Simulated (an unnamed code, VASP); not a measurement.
Two plane-wave programs on HC5

```
C H
1.0
     5.05104    0.00000    0.00000
     0.00000    2.52552    0.00000
     0.00000    0.00000   24.15656
C H
20 4
Direct
  0.91078 0.00000 0.33652
  0.58922 0.00000 0.33652
  0.51781 0.50000 0.37010
  0.98219 0.50000 0.37010
  0.25000 0.50000 0.40386
  0.75000 0.50000 0.41115
  0.75000 0.00000 0.44640
  0.25000 0.00000 0.44247
  0.50001 0.00000 0.48153
  0.99999 0.00000 0.48153
  0.00001 0.50000 0.51847
  0.49999 0.50000 0.51847
  0.75000 0.50000 0.55753
  0.25000 0.50000 0.55360
  0.25000 0.00000 0.58885
  0.75000 0.00000 0.59614
  0.01781 0.00000 0.62990
  0.48219 0.00000 0.62990
  0.41078 0.50000 0.66348
  0.08922 0.50000 0.66348
  0.49563 0.50000 0.70543
  0.00437 0.50000 0.70543
  0.99563 0.00000 0.29457
  0.50437 0.00000 0.29457
```

Alike in both runs: functional PBE; k mesh 6 × 10 × 1; occupations gaussian, width 0.03 eV; no spin polarisation.

The unnamed code relaxed the structure, and its values are those at the end. VASP's run is a single point on that final structure, the one shown.

|  | VASP | unnamed code |
| --- | --- | --- |
| version | VASP 6.6.1 | unnamed code |
| potentials or method | VASP PAW PBE potentials, release 64 (C, H) | scalar-relativistic, plane waves, PAW |
| plane-wave cutoff (eV) | 520 | 420 |
| valence electrons in the cell | 84 | 84 |

```tsv
	VASP	unnamed code	unnamed code less VASP
gap on the k mesh at the Fermi level (eV)	3.25	3.24	-0.008
least direct gap on the mesh (eV)	3.25	3.24	-0.008
rms of the force components (eV/Å)	0.010	0.002	-0.0081
```

The functional is the same, so the differences come from potentials, cutoffs and numerics.

How long it took:

|  | unnamed code | VASP |
| --- | --- | --- |
| wall time | 104 s | not given |
| run on | 4 threads | 1 core |
| processor | Intel Xeon at 2.5 GHz (Skylake/Cascade Lake) | virtual AMD Turin |
| launch command | `dft run input.yaml --threads 4 --pin off --max-ram 12288MiB --backend cpu --events-out ev --progress --plain --runs-dir out` | `mpirun -np 1 vasp_std > vasp.out` |

Each run was timed once on a host shared with other jobs, which can slow it. The unnamed code's time covers its whole relaxation, of 3 steps. The unnamed code was a development build.
